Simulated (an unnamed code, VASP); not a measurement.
# Two plane-wave programs on PtS2

```
Pt S
1.0
     3.54123    0.00000    0.00000
    -1.77062    3.06680    0.00000
     0.00000    0.00000   22.46779
Pt S
2 4
Direct
  0.00000 0.00000 0.25556
  0.66667 0.33333 0.53480
  0.33333 0.66667 0.31084
  0.66667 0.33333 0.20029
  0.00000 0.00000 0.59008
  0.33333 0.66667 0.47953
```

Alike in both runs: task single point; functional PBE; dispersion D3(BJ); k mesh 9 × 9 × 1; occupations gaussian, width 0.05 eV; no spin polarisation.

```csv
,VASP,unnamed code
version,VASP 6.6.1,unnamed code
potentials or method,"VASP PAW PBE potentials, release 64 (Pt, S), cutoff 400 eV","scalar-relativistic, plane waves, PAW"
valence electrons in the cell,44,60
```

|  | VASP | unnamed code | unnamed code less VASP |
| --- | --- | --- | --- |
| gap on the k mesh at the Fermi level (eV) | 1.54 | 1.53 | -0.005 |
| least direct gap on the mesh (eV) | 1.63 | 1.62 | -0.005 |
| rms of the force components (eV/Å) | 0.019 | 0.015 | -0.0040 |

VASP's potentials hold 44 valence electrons a cell and the unnamed code's 60, so a difference there can come from the potentials and not from the codes.

Neither program's run includes spin-orbit coupling.

Run times:

|  | VASP | unnamed code |
| --- | --- | --- |
| wall time | not given | 5.9 s |
| run on | 1 core | 4 threads |
| processor | Intel Xeon Platinum 8488C (Sapphire Rapids) | Arm Neoverse N1 |
| launch command | `mpirun -np 1 vasp_std > vasp.out` | `dft run input.yaml --threads 4 --pin off --max-ram 12288MiB --backend cpu --events-out ev --progress --plain --runs-dir out` |

Each run was timed once on a host shared with other jobs, which can slow it. A time includes anything else that the run computed. The unnamed code was a development build. These times show the scale of the cost.
